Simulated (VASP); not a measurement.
A run of VASP 6.6.1:

File INCAR:

```
PREC = Accurate
ENCUT = 520
EDIFF = 1E-7
ISMEAR = -1
SIGMA = 0.05
LREAL = Auto
LASPH = T
NELM = 120
ALGO = Normal
ISIF = 2
LWAVE = F
LCHARG = F
GGA = PS
IBRION = 2
NSW = 100
EDIFFG = -0.03
ISYM = -1
GGA_COMPAT = F
NELMIN = 4
KPAR = 1
```

Contents of KPOINTS:

```
explicit points
1
Reciprocal
  0.25000000   0.25000000   0.25000000 1
```

Contents of POSCAR:

```
KF
1.0
   10.6119280000      0.0000000000      0.0000000000
    0.0000000000     10.6119280000      0.0000000000
    0.0000000000      0.0000000000     10.6119280000
F K
32 32
Direct
    0.2458690000      0.0017080000      0.9989160000
    0.2499720000      0.9972970000      0.5030660000
    0.2505200000      0.5011230000      0.9988890000
    0.7518000000      0.9997540000      0.9984840000
    0.7521870000      0.0001690000      0.4967040000
    0.7498610000      0.4986800000      0.9992600000
    0.7446800000      0.4980620000      0.4977440000
    0.9978690000      0.2485860000      0.9981360000
    0.9997970000      0.2483720000      0.4998590000
    0.0005400000      0.7494410000      0.0001440000
    0.9969240000      0.7435950000      0.4973530000
    0.5012280000      0.2496280000      0.9961470000
    0.4979510000      0.2480170000      0.5000790000
    0.4992760000      0.7487470000      0.9982860000
    0.5040340000      0.7522760000      0.5009950000
    0.0012950000      0.0021710000      0.2506140000
    0.9997510000      0.9965730000      0.7497010000
    0.0017050000      0.4996640000      0.2509960000
    0.0021760000      0.5010730000      0.7486590000
    0.5004910000      0.0003980000      0.2517190000
    0.4998090000      0.0004110000      0.7485240000
    0.4983340000      0.5042740000      0.2487330000
    0.4985570000      0.4992070000      0.7478500000
    0.9998760000      0.4987660000      0.4971970000
    0.2519710000      0.2517060000      0.2492180000
    0.2515250000      0.2509080000      0.7519540000
    0.2516940000      0.7513010000      0.2485380000
    0.2481900000      0.7492930000      0.7517470000
    0.7486670000      0.2505080000      0.2469440000
    0.7495330000      0.2484030000      0.7504310000
    0.7496660000      0.7517880000      0.2521140000
    0.7470500000      0.7481710000      0.7504380000
    0.2522610000      0.5029310000      0.5009240000
    0.9972370000      0.0006500000      0.9988450000
    0.0038820000      0.9999420000      0.4974610000
    0.9981530000      0.5010370000      0.0026430000
    0.4957620000      0.9970530000      0.9993160000
    0.4970570000      0.9965110000      0.5006510000
    0.4995940000      0.5012270000      0.0039940000
    0.4979110000      0.4959580000      0.5002940000
    0.2476670000      0.2506340000      0.9981420000
    0.2505980000      0.2525850000      0.5003740000
    0.2489470000      0.7487120000      0.9997050000
    0.2452320000      0.7477450000      0.4997000000
    0.7498580000      0.2493710000      0.9993500000
    0.7498900000      0.2492700000      0.4984440000
    0.7508530000      0.7501210000      0.9975230000
    0.7474350000      0.7490420000      0.5029290000
    0.2484860000      0.0024560000      0.2499710000
    0.2487390000      0.0026420000      0.7478770000
    0.2510110000      0.4991800000      0.2489140000
    0.2514730000      0.4965190000      0.7518950000
    0.7496570000      0.9986600000      0.2471420000
    0.7515840000      0.0015880000      0.7480240000
    0.7494110000      0.5000980000      0.2501260000
    0.7493880000      0.5021990000      0.7503050000
    0.0013440000      0.2496750000      0.2485350000
    0.9993530000      0.2467300000      0.7485520000
    0.0014300000      0.7509920000      0.2502420000
    0.0002710000      0.7522900000      0.7529460000
    0.4997190000      0.2520190000      0.2503400000
    0.5016060000      0.2476320000      0.7503030000
    0.4975370000      0.7513840000      0.2479680000
    0.5019420000      0.7485640000      0.7503890000
```

Potentials or basis: VASP PAW PBE potentials, release 64 (F, K_sv).

Run with:

```sh
$ cat potpaw_PBE.64/F/POTCAR potpaw_PBE.64/K_sv/POTCAR > POTCAR
$ mpirun -np 8 vasp_std > vasp.out
```

Hardware: 8 MPI ranks on Intel(R) Xeon(R) Platinum 8488C (Sapphire Rapids), on a shared host.

Problem. How long does it take, and how much memory?

Solution. Run time: 110 min on 8 MPI ranks on Intel(R) Xeon(R) Platinum 8488C (Sapphire Rapids), with other jobs on the host, peak memory 0.35 GiB a rank. Counts: scf iterations 1025, k points 1, ion steps 75.
